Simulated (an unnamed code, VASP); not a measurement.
# K3AlO2: VASP beside the unnamed code

Contents of INCAR:

```
SYSTEM = K3AlO2
ALGO = Normal
EDIFF = 1E-6
ENCUT = 600
GGA = PE
GGA_COMPAT = .FALSE.
ISIF = 2
ISMEAR = 0
LASPH = .TRUE.
LCHARG = .FALSE.
LREAL = .FALSE.
LWAVE = .FALSE.
NBANDS = 30
NELM = 120
PREC = Accurate
SIGMA = 0.02
```

The input KPOINTS:

```
k-points
0
G
  6 6 6
  0 0 0
```

POSCAR

```
K3AlO2
1.0
    4.1751520573      2.4105251642      2.9534903925
   -4.1751520573      2.4105251642      2.9534903925
    0.0000000000     -4.8210503284      2.9534903925
K Al O
3 1 2
Direct
    0.0000000000      0.0000000000      0.5000000000
    0.5000000000      0.0000000000      0.0000000000
    0.0000000000      0.5000000000      0.0000000000
    0.5000000000      0.5000000000      0.5000000000
    0.3068753793      0.3068753793      0.3068753793
    0.6931246207      0.6931246207      0.6931246207
```

Input for the unnamed code:

```yaml
crystal:
  lattice:
    - [4.1751520573, 2.4105251642, 2.9534903925]
    - [-4.1751520573, 2.4105251642, 2.9534903925]
    - [0.0, -4.8210503284, 2.9534903925]
  atoms:
    - { symbol: K, position: [0.0, 0.0, 0.5] }
    - { symbol: K, position: [0.5, 0.0, 0.0] }
    - { symbol: K, position: [0.0, 0.5, 0.0] }
    - { symbol: Al, position: [0.5, 0.5, 0.5] }
    - { symbol: O, position: [0.3068753793, 0.3068753793, 0.3068753793] }
    - { symbol: O, position: [0.6931246207, 0.6931246207, 0.6931246207] }
basis:
  ecutwfc: 420
kpoints:
  mp_grid: { grid: [6, 6, 6] }
hamiltonian:
  xc: pbe
scf:
  occupations: { method: gaussian, width: 0.02 }
  convergence: { dr2_threshold: 1.0e-11 }
output:
  forces: true
  eigenvalues: true
  stress: true
```

Alike in both runs: task single point; functional PBE; k mesh 6 × 6 × 6; occupations gaussian, width 0.02 eV; no spin polarisation.

```csv
,VASP,unnamed code
version,VASP 6.6.1,unnamed code
potentials or method,"VASP PAW PBE potentials, release 64 (K_sv, Al, O)","scalar-relativistic, plane waves, PAW"
plane-wave cutoff (eV),600,420
valence electrons in the cell,42,42
```

```csv
,VASP,unnamed code,unnamed code less VASP
gap on the k mesh at the Fermi level (eV),none,none,-
pressure (GPa),0.1,0.0,-0.05
"traceless stress, the component that is largest in VASP (GPa)",0.09,-0.02,-0.114
rms of the force components (eV/Å),0.018,0.001,-0.0172
```

Atom by atom the forces differ by 0.017 eV/Å (rms over components). A gap of «none» marks a metal or a gap that the smearing closes.

Cost of the runs:

- unnamed code: 22 s of wall time on 1 thread of an AMD EPYC (Zen 3), started by `dft run input.yaml --threads 1 --pin off --max-ram 2560MiB --backend cpu --events-out ev --progress --plain --runs-dir out`.

Each run was timed once on a host shared with other jobs, which can slow it. A run may also have computed things that aren't shown. The unnamed code was a development build. These times show the scale of the cost.
